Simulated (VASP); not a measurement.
Write the native input for VASP 6.6.1 that does the following.

```
Task                   : single point
Functional             : PBE
Potentials or basis    : VASP PAW PBE potentials, release 64 (Bi_d, F)
Cutoff                 : 520 eV
k mesh                 : 1 × 1 × 1
Occupations            : gaussian, width 0.01 eV
Spin                   : no spin polarisation
Dipole correction      : no
Further INCAR settings : ALGO = Normal; EDIFF = 1e-06; NBANDS = 34
```

The structure of BiF5 lies in POSCAR:

```
BiF5
1.0
   13.0000000000      0.0000000000      0.0000000000
    0.0000000000     12.5500000000      0.0000000000
    0.0000000000      0.0000000000     11.8900000000
Bi F
1 5
Direct
    0.4998615400      0.5000940200      0.4541951200
    0.4998615400      0.5000940200      0.6213944500
    0.6535684600      0.5000940200      0.4500159800
    0.4998615400      0.6416223100      0.3784693000
    0.3461538500      0.5000940200      0.4500159800
    0.4998615400      0.3585657400      0.3784693000
```

One way to write it, as run:

INCAR

```
SYSTEM = BiF5
ALGO = Normal
EDIFF = 1E-6
ENCUT = 520
GGA = PE
ISIF = 2
ISMEAR = 0
LASPH = .True.
LCHARG = .False.
LREAL = .False.
LWAVE = .False.
NBANDS = 34
NELM = 80
PREC = Accurate
SIGMA = 0.01
```

KPOINTS

```
k-points
0
Gamma
  1 1 1
  0 0 0
```

Potentials or basis: VASP PAW PBE potentials, release 64 (Bi_d, F).

Run with:

```bash
$ cat potpaw_PBE.64/Bi_d/POTCAR potpaw_PBE.64/F/POTCAR > POTCAR
$ mpirun -np 1 vasp_gam > vasp.out
```

It gave:

The largest force is 0.231 eV/Å and the gap between the frontier levels is 2.89 eV.

Caveat: spin-orbit coupling is left out, which moves the levels of the heavy elements.

Wall time 3.3 min on 1 thread of Intel(R) Xeon(R) Platinum 8488C (Sapphire Rapids), with other jobs on the host, peak memory 1.3 GiB.
